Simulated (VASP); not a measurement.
# TeAu (F-43m) in VASP: notebook

Runs on TeAu. Level: PBE. Tasks: relaxation of cell and atoms, single point.

Everything below comes from runs of VASP 6.6.1. Logs are shortened: lines on timing, memory, paths and dates and some standing lists are left out, and cuts for length are marked.

## (1) The cell of the first run

The structure is cubic, space group F-43m (No. 216). Conventional cell: a = 6.154 Å, b = 6.154 Å, c = 6.154 Å, α = 90.00°, β = 90.00°, γ = 90.00°. Within 3.5 Å of Te (site symmetry -43m) lie 4 Au at 2.66 Å. Within 3.5 Å of Au (site symmetry -43m) lie 4 Te at 2.66 Å.

## (2) Relaxation of cell and atoms, PBE

File INCAR:

```
  ALGO = Normal
  EDIFF = 1E-6
  EDIFFG = -0.01
  ENCUT = 600
  GGA = PE
  IBRION = 2
  ISIF = 3
  ISMEAR = 0
  LASPH = T
  LCHARG = F
  LREAL = F
  LWAVE = F
  NELM = 100
  NSW = 100
  PREC = Accurate
  SIGMA = 0.1
```

File KPOINTS:

```
k-points
0
Gamma
  16 16 16
```

File POSCAR:

```
TeAu
1.0
    0.0000000000      3.0769727800      3.0769727800
    3.0769727800      0.0000000000      3.0769727800
    3.0769727800      3.0769727800      0.0000000000
Te Au
1 1
Direct
    0.0000000000      0.0000000000      0.0000000000
    0.7500000000      0.7500000000      0.7500000000
```

Potentials or basis: VASP PAW PBE potentials, release 64 (Te, Au).

The run is started by

```bash
$ cat potpaw_PBE.64/Te/POTCAR potpaw_PBE.64/Au/POTCAR > POTCAR
$ mpirun -np 1 vasp_std > vasp.out
```

OUTCAR:

```text
EDIFF = 1E-6
   EDIFFG = -0.01
   ENCUT = 600
   GGA = PE
   IBRION = 2
   ISIF = 3
   ISMEAR = 0
   LASPH = T
   LREAL = F
   NELM = 100
   NSW = 100
   PREC = Accurate

 ion  position               nearest neighbor table
   1  0.000  0.000  0.000-   2 2.66   2 2.66   2 2.66   2 2.66
   2  0.750  0.750  0.750-   1 2.66   1 2.66   1 2.66   1 2.66

  LATTYP: Found a face centered cubic cell.
 ALAT       =     6.1539455600

  Lattice vectors:

 A1 = (   0.0000000000,   3.0769727800,   3.0769727800)
 A2 = (   3.0769727800,   0.0000000000,   3.0769727800)
 A3 = (   3.0769727800,   3.0769727800,   0.0000000000)

Analysis of symmetry for initial positions (statically):
=====================================================================
 Subroutine PRICEL returns:
 Original cell was already a primitive cell.

 Routine SETGRP: Setting up the symmetry group for a
 face centered cubic supercell.

 Subroutine GETGRP returns: Found 24 space group operations
 (whereof 24 operations were pure point group operations)
 out of a pool of 48 trial point group operations.

The static configuration has the point symmetry T_d .

Analysis of symmetry for dynamics (positions and initial velocities):
=====================================================================
 Subroutine PRICEL returns:
 Original cell was already a primitive cell.

 Routine SETGRP: Setting up the symmetry group for a
 face centered cubic supercell.

 Subroutine GETGRP returns: Found 24 space group operations
 (whereof 24 operations were pure point group operations)
 out of a pool of 48 trial point group operations.

The dynamic configuration has the point symmetry T_d .

 Subroutine INISYM returns: Found 24 space group operations
 (whereof 24 operations are pure point group operations),
 and found     1 'primitive' translations

----------------------------------------------------------------------------------------

                                     Primitive cell

  volume of cell :      58.2641

  direct lattice vectors                    reciprocal lattice vectors
     0.000000000  3.076972780  3.076972780    -0.162497375  0.162497375  0.162497375
     3.076972780  0.000000000  3.076972780     0.162497375 -0.162497375  0.162497375
     3.076972780  3.076972780  0.000000000     0.162497375  0.162497375 -0.162497375

  length of vectors
     4.351496637  4.351496637  4.351496637     0.281453710  0.281453710  0.281453710

  position of ions in fractional coordinates (direct lattice)
     0.000000000  0.000000000  0.000000000
     0.750000000  0.750000000  0.750000000

  ion indices of the primitive-cell ions
   primitive index   ion index
                 1           1
                 2           2

----------------------------------------------------------------------------------------

 KPOINTS: k-points

Automatic generation of k-mesh.
 Grid dimensions read from file:
 generate k-points for:   16   16   16

 Generating k-lattice:

  Cartesian coordinates                     Fractional coordinates (reciprocal lattice)
    -0.010156086  0.010156086  0.010156086     0.062500000  0.000000000  0.000000000
     0.010156086 -0.010156086  0.010156086     0.000000000  0.062500000  0.000000000
     0.010156086  0.010156086 -0.010156086     0.000000000  0.000000000  0.062500000

  Length of vectors
     0.017590857  0.017590857  0.017590857

  Shift w.r.t. Gamma in fractional coordinates (k-lattice)
     0.000000000  0.000000000  0.000000000

 Subroutine IBZKPT returns following result:
 ===========================================

 Found    145 irreducible k-points:

 Following reciprocal coordinates:
            Coordinates               Weight
  0.000000  0.000000  0.000000      1.000000
  0.062500  0.000000  0.000000      8.000000
  0.125000  0.000000  0.000000      8.000000
  0.187500  0.000000  0.000000      8.000000
  0.250000  0.000000  0.000000      8.000000
  0.312500  0.000000  0.000000      8.000000
[... 16 lines left out ...]
 -0.125000  0.062500  0.000000     24.000000
 -0.062500  0.062500  0.000000     12.000000
 [... further k-points ...]
   k-points           NKPTS =    145   k-points in BZ     NKDIM =    145   number of bands    NBANDS=     12
   number of dos      NEDOS =    301   number of ions     NIONS =      2
   total plane-waves  NPLWV =  46656
   dimension x,y,z NGX =    36 NGY =   36 NGZ =   36
   dimension x,y,z NGXF=    72 NGYF=   72 NGZF=   72
   ions per type =               1   1
   NGX,Y,Z   is equivalent  to a cutoff of  13.75, 13.75, 13.75 a.u.
   NGXF,Y,Z  is equivalent  to a cutoff of  27.51, 27.51, 27.51 a.u.
 SYSTEM =  unknown system
   PREC   = accura    normal or accurate (medium, high low for compatibility)
   ISTART =      0    job   : 0-new  1-cont  2-samecut
   ICHARG =      2    charge: 1-file 2-atom 10-const
   ISPIN  =      1    spin polarized calculation?
   LNONCOLLINEAR =      F non collinear calculations
   LSORBIT =      F    spin-orbit coupling
   LASPH  =      T    aspherical Exc in radial PAW
   ENCUT  =  600.0 eV  44.10 Ry    6.64 a.u.   8.69  8.69  8.69*2*pi/ulx,y,z
   NELM   =    100;   NELMIN=  2; NELMDL= -5     # of ELM steps
   EDIFF  = 0.1E-05   stopping-criterion for ELM
   LREAL  =      F    real-space projection
   EDIFFG = -.1E-01   stopping-criterion for IOM
   NSW    =    100    number of steps for IOM
   IBRION =      2    ionic relax: 0-MD 1-quasi-New 2-CG
   NFREE  =      1    steps in history (QN), initial steepest desc. (CG)
   ISIF   =      3    stress and relaxation
   ISYM   =      2    0-nonsym 1-usesym 2-fastsym
   POTIM  = 0.5000    time-step for ionic-motion
   TEBEG  =    0.0;   TEEND  =   0.0 temperature during run
   PSTRESS=    0.0 pullay stress
   NELECT =      17.0000    total number of electrons
   NUPDOWN=      -1.0000    fix difference up-down
   EMIN   =  10.00;   EMAX   =-10.00  energy-range for DOS
[... 5 lines left out ...]
     AMIX     =   0.40;   BMIX     =  1.00
     AMIX_MAG =   1.60;   BMIX_MAG =  1.00
  volume/ion in A,a.u.               =      29.13       196.59
  Fermi-wavevector in a.u.,A,eV,Ry     =   1.085819  2.051901 16.041312  1.179003
  Thomas-Fermi vector in A             =   2.221942
   LORBIT       =      0    0 simple, 1 ext, 2 COOP (PROOUT), +10 PAW based schemes
   GGA     = PE    functional components
   LHFCALC =     F    Hartree Fock is set to
   AEXX    =    0.0000 exact exchange contribution
   IVDW    =     0    specifies the selected vdW correction
   LEPSILON=     F    determine dielectric tensor
   LRPA    =     F    only Hartree local field effects (RPA)
 conjugate gradient relaxation of ions
 non-spin polarized calculation
 Gauss-broadening in eV      SIGMA  =   0.10
  energy-cutoff  :      600.00
  volume of cell :       58.26
 maximum number of plane-waves:      1964
   NGX = 17   NGY = 17   NGZ = 17

--------------------------------------- Ionic step        1  -------------------------------------------

 number of electron      17.0000000 magnetization

 Free energy of the ion-electron system (eV)
  ---------------------------------------------------
  ext. energy  EPLUGINS =         0.00000000
  ---------------------------------------------------
  free energy    TOTEN  =        -6.35827996 eV

  energy without entropy =       -6.35166428  energy(sigma->0) =       -6.35497212

 E-fermi :   5.2851     XC(G=0):  -9.4618

 val. band max:        5.2731608090   @ k =   0.3750   0.1250   0.0000
 cond. band min:       5.2870888687   @ k =   0.1250   0.0000   0.0000
 fundamental gap:      0.0139280597
 Fermi energy:         5.2851446524

 k-point     1 :       0.0000    0.0000    0.0000
  band No.  band energies     occupation
      1      -7.0302      2.00000
      2      -0.0745      2.00000
      3      -0.0745      2.00000
      4      -0.0745      2.00000
      5       1.2723      2.00000
      6       1.2723      2.00000
      7       6.5234      0.00000
      8       6.9228      0.00000
      9       6.9228      0.00000
     10       6.9228      0.00000
     11      10.6658      0.00000
     12      10.6658      0.00000

 k-point     2 :       0.0625    0.0000    0.0000
  band No.  band energies     occupation
      1      -7.0048      2.00000
      2      -0.0876      2.00000
      3      -0.0637      2.00000
      4      -0.0637      2.00000
      5       1.2697      2.00000
      6       1.2697      2.00000
      7       6.0353      0.00000
      8       6.8547      0.00000
      9       6.8547      0.00000
     10       7.2682      0.00000
     11      10.5960      0.00000
     12      10.7447      0.00000
[... 379 lines left out ...]
 VOLUME and BASIS-vectors are now :
 -----------------------------------------------------------------------------
  energy-cutoff  :      600.00
  volume of cell :       63.95
      direct lattice vectors                 reciprocal lattice vectors
    -0.000000000  3.173987737  3.173987737    -0.157530539  0.157530539  0.157530539
     3.173987737  0.000000000  3.173987737     0.157530539 -0.157530539  0.157530539
     3.173987737  3.173987737 -0.000000000     0.157530539  0.157530539 -0.157530539

 POSITION                                       TOTAL-FORCE (eV/Angst)
 -----------------------------------------------------------------------------------
      6.34798      3.17399      3.17399        -0.000000     -0.000000     -0.000000
      4.76098      4.76098      4.76098         0.000000      0.000000      0.000000
 -----------------------------------------------------------------------------------
    total drift:                                0.000000      0.000000      0.000000

  FREE ENERGIE OF THE ION-ELECTRON SYSTEM (eV)
  ---------------------------------------------------
  free  energy   TOTEN  =        -6.3778236935 eV

  energy  without entropy=       -6.3699424737  energy(sigma->0) =       -6.37388308

--------------------------------------- Ionic step        3  -------------------------------------------

 number of electron      17.0000001 magnetization

 Free energy of the ion-electron system (eV)
  ---------------------------------------------------
  ext. energy  EPLUGINS =         0.00000000
  ---------------------------------------------------
  free energy    TOTEN  =        -6.39302060 eV

  energy without entropy =       -6.38566320  energy(sigma->0) =       -6.38934190

 E-fermi :   4.6351     XC(G=0):  -9.1995

 val. band max:        4.6334136088   @ k =   0.3750   0.1250   0.0000
 cond. band min:       4.6472693087   @ k =   0.4375   0.2500   0.1250
 fundamental gap:      0.0138556998
 Fermi energy:         4.6350527925

 k-point     1 :       0.0000    0.0000    0.0000
  band No.  band energies     occupation
      1      -7.3402      2.00000
      2      -0.3883      2.00000
      3      -0.3883      2.00000
      4      -0.3883      2.00000
      5       0.8712      2.00000
      6       0.8712      2.00000
      7       5.6620      0.00000
      8       6.1182      0.00000
      9       6.1182      0.00000
     10       6.1182      0.00000
     11      10.0297      0.00000
     12      10.0297      0.00000

 k-point     2 :       0.0625    0.0000    0.0000
  band No.  band energies     occupation
      1      -7.3175      2.00000
      2      -0.4004      2.00000
      3      -0.3782      2.00000
      4      -0.3782      2.00000
      5       0.8689      2.00000
      6       0.8689      2.00000
      7       5.2252      0.00000
      8       6.0584      0.00000
      9       6.0584      0.00000
     10       6.4371      0.00000
     11       9.9505      0.00000
     12      10.1014      0.00000
[... 343 lines left out ...]
 VOLUME and BASIS-vectors are now :
 -----------------------------------------------------------------------------
  energy-cutoff  :      600.00
  volume of cell :       61.56
      direct lattice vectors                 reciprocal lattice vectors
    -0.000000000  3.133879140  3.133879140    -0.159546676  0.159546676  0.159546676
     3.133879140  0.000000000  3.133879140     0.159546676 -0.159546676  0.159546676
     3.133879140  3.133879140 -0.000000000     0.159546676  0.159546676 -0.159546676

 POSITION                                       TOTAL-FORCE (eV/Angst)
 -----------------------------------------------------------------------------------
     -0.00000      0.00000      0.00000        -0.000000      0.000000      0.000000
      4.70082      4.70082      4.70082         0.000000     -0.000000     -0.000000
 -----------------------------------------------------------------------------------
    total drift:                               -0.000000     -0.000000     -0.000000

  FREE ENERGIE OF THE ION-ELECTRON SYSTEM (eV)
  ---------------------------------------------------
  free  energy   TOTEN  =        -6.3930205953 eV

  energy  without entropy=       -6.3856631961  energy(sigma->0) =       -6.38934190

 reached required accuracy - stopping structural energy minimisation
```

Run time: 95 s. Hardware: 1 thread of Intel Xeon 6975P-C (Granite Rapids), shared host; peak memory 0.31 GiB.

What came out:

* Free energy: -6.3930 eV
* Relaxed volume: 30.78 Å³/atom
* Relaxed cell: a = 4.432 Å, b = 4.432 Å, c = 4.432 Å, α = 60.00°, β = 60.00°, γ = 60.00°
* Space group after relaxing (to 0.05 Å): F-43m (No. 216)
* Energy gained by relaxing: 17.4 meV/atom
* Ionic steps: 3
* Pressure after relaxing: 0.0 GPa

Step by step:
```
step  energy change (eV)  largest force (eV/Å)  pressure (GPa)  volume (Å³)
   1              0.0000                0.0000            3.59        58.26
   2             -0.0195                0.0000           -1.95        63.95
   3             -0.0347                0.0000            0.01        61.56
```

Final structure:
```cif
data_structure
_symmetry_space_group_name_H-M 'P 1'
_symmetry_Int_Tables_number 1
_cell_length_a 4.4320
_cell_length_b 4.4320
_cell_length_c 4.4320
_cell_angle_alpha 60.000
_cell_angle_beta 60.000
_cell_angle_gamma 60.000
_cell_volume 61.56
loop_
_atom_site_label
_atom_site_type_symbol
_atom_site_fract_x
_atom_site_fract_y
_atom_site_fract_z
_atom_site_occupancy
Te1 Te 0.00000 0.00000 0.00000 1
Au1 Au 0.75000 0.75000 0.75000 1
```

Levels at points of the mesh, in eV from the Fermi level:
| k point | band 7 | band 8 | band 9 | band 10 | band 11 | band 12 |
| --- | --- | --- | --- | --- | --- | --- |
| (0.00, 0.00, 0.00) | 1.03 | 1.48 | 1.48 | 1.48 | 5.39 | 5.39 |
| (0.50, 0.00, 0.00) | -3.48 | 0.18 | 0.18 | 2.21 | 6.30 | 6.30 |
| (0.50, 0.50, 0.00) | -3.37 | -1.50 | -1.50 | 3.43 | 3.66 | 9.45 |

Caveat: spin-orbit coupling is left out, which moves the levels of the heavy elements.

## (3) Single point, PBE

File INCAR:

```
SYSTEM = TeAu
ALGO = Normal
EDIFF = 1E-6
ENCUT = 520
GGA = PE
ISIF = 2
ISMEAR = 0
LASPH = .True.
LCHARG = .False.
LREAL = .False.
LWAVE = .False.
NBANDS = 44
NELM = 80
PREC = Accurate
SIGMA = 0.2
```

File KPOINTS:

```
k-points
0
Gamma
  6 4 4
  0 0 0
```

File POSCAR:

```
TeAu
1.0
    3.1363719541      3.1363719541      0.0000000000
    3.1363719541     -3.1363719541      6.2727439081
    3.1363719541     -3.1363719541     -6.2727439081
Te Au
4 4
Direct
    0.5000000000      0.0000000000      0.5000000000
    0.0000000000      0.5000000000      0.5000000000
    0.0000000000      0.0000000000      1.0000000000
    0.5000000000      0.5000000000      1.0000000000
    0.5000000000      0.3750000000      0.6250000000
    0.0000000000      0.8750000000      0.6250000000
    0.0000000000      0.3750000000      0.1250000000
    0.5000000000      0.8750000000      0.1250000000
```

Potentials or basis: VASP PAW PBE potentials, release 64 (Te, Au).

The run is started by

```bash
$ cat potpaw_PBE.64/Te/POTCAR potpaw_PBE.64/Au/POTCAR > POTCAR
$ mpirun -np 1 vasp_std > vasp.out
```

It took 2.2 min on 1 thread of Intel Xeon 6975P-C (Granite Rapids), shared host; peak memory 0.48 GiB.

It converged, with:

```
Free energy            : -25.6180 eV
Pressure               : -0.1 GPa
Band gap on the k mesh : zero (band 34 reaches 5.62 eV, above the bottom of band 35 at 3.93 eV)
```

Levels at points of the mesh, in eV from the Fermi level:
```tsv
k point	band 31	band 32	band 33	band 34	band 35	band 36	band 37	band 38
(0.00, 0.00, 0.00)	0.21	0.21	0.21	1.05	1.51	1.51	1.51	2.23
(0.50, 0.00, 0.00)	-1.42	-1.42	-1.29	-1.29	0.24	0.24	3.67	3.67
(0.00, 0.50, 0.00)	-0.64	-0.64	0.82	0.82	0.82	0.82	2.35	2.35
(0.50, 0.50, 0.00)	-1.29	-1.29	-0.64	-0.64	-0.64	-0.64	3.68	3.68
(0.00, 0.50, 0.50)	-0.14	-0.14	-0.14	-0.14	0.24	0.24	3.55	3.55
(0.50, 0.50, 0.50)	-1.46	-1.46	0.21	0.21	0.21	0.21	2.23	2.23
```

Caveat: spin-orbit coupling is left out, which moves the levels of the heavy elements.
